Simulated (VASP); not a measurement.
PtSeO, a slab with vacuum:

```
Pt O Se
1.0
     3.43791    0.00000    0.00000
    -1.71896    2.97732    0.00000
     0.00000    0.00000   29.29638
Pt O Se
1 1 1
Direct
  0.00000 0.00000 0.31146
  0.33333 0.66667 0.34347
  0.66667 0.33333 0.26669
```

Base run:

```yaml
Program: VASP 6.6.1
Functional: PBE
Potentials_or_basis: VASP PAW PBE potentials, release 64 (Pt, O, Se)
Cutoff: 520 eV
k_mesh: 12 × 12 × 1
Occupations: gaussian, width 0.01 eV
Spin: no spin polarisation
```

Its results: band gap on the k mesh 0.81 eV, indirect (least direct gap 1.19 eV); largest force 0.336 eV/Å.

Question: The run is repeated on the same cell with these changes: functional from PBE to r2SCAN; further incar settings from ALGO = Normal; EDIFF = 1e-06; NBANDS = 18 to ALGO = Normal; EDIFF = 1e-07; NBANDS = 18. What comes out?

Answer: Band gap on the k mesh 1.00 eV, indirect (least direct gap 1.42 eV); largest force 0.045 eV/Å.

Caveats: spin-orbit coupling is left out, which moves the levels of the heavy elements; the PAW data sets were made with another functional, which shifts forces and pressure a little (some runs).

A k mesh can miss the band edges.

Wall time of the runs with 3 atoms in the input: PBE single point, 5.1 min; r2SCAN single point, 18 min. They ran on one MPI rank of virtual AMD Turin. Launch command: `mpirun -np 1 vasp_std > vasp.out`. This isn't a like-for-like benchmark. The hosts were shared with other jobs.
